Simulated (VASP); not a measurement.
Input of a VASP 6.6.1 run:

The input INCAR:

```
SYSTEM = TbGa2O3
  ALGO = Normal
  EDIFF = 1E-6
  ENCUT = 600
  GGA = PE
  GGA_COMPAT = .False.
  ISIF = 2
  ISMEAR = 0
  LASPH = .True.
  LCHARG = .False.
  LMAXMIX = 6
  LREAL = .False.
  LWAVE = .False.
  NBANDS = 36
  NELM = 200
  PREC = Accurate
  SIGMA = 0.1
```

Contents of KPOINTS:

```
k-points
0
Gamma
  10 10 4
  0 0 0
```

The input POSCAR:

```
TbGa2O3
1.0
    3.1785086386      0.0000000000      0.0000000000
    0.0000000000      3.1785086386      0.0000000000
    0.0000000000      0.0000000000      8.2554460395
Tb Ga O
1 2 3
Direct
    0.5000000000      0.5000000000      0.5000000000
    0.0000000000      0.0000000000      0.1557556236
    0.0000000000      0.0000000000      0.8442443764
    0.5000000000      0.5000000000      0.2194785236
    0.5000000000      0.5000000000      0.7805214764
    0.0000000000      0.0000000000      0.5000000000
```

Potentials or basis: VASP PAW PBE potentials, release 64 (Tb_3, Ga_d, O), 4f in core.

The run is started by

```console
$ cat potpaw_PBE.64/Tb_3/POTCAR potpaw_PBE.64/Ga_d/POTCAR potpaw_PBE.64/O/POTCAR > POTCAR
$ mpirun -np 1 vasp_std > vasp.out
```

Task: Estimate the pressure.

Result: 3.5 GPa.

Task: What does it give for the band gap on the k mesh?

Result: Zero (an odd number of electrons rules out a gap without spin polarisation).

Task: Predict the largest force.

Result: 0.023 eV/Å.

Stress tensor (GPa, compression positive):
```
3.64 0.00 0.00
0.00 3.64 0.00
0.00 0.00 3.11
```

Caveat: the cell stands under pressure; spin-orbit coupling is left out, which moves the levels of the heavy elements; the 4f electrons are frozen in the core, so they carry no moment and show no levels; an odd number of electrons without spin polarisation forces a metal; a magnetic or distorted state may lie lower; the run has no spin polarisation. With open d or f shells a metallic result of PBE can be an artefact of self-interaction; +U or a hybrid may open a gap.

Run time: the PBE single point behind this (6 atoms in its input) took 2.2 min of wall time on one MPI rank of Intel Xeon 6975P-C (Granite Rapids). The host was shared with other jobs, which can slow a run.
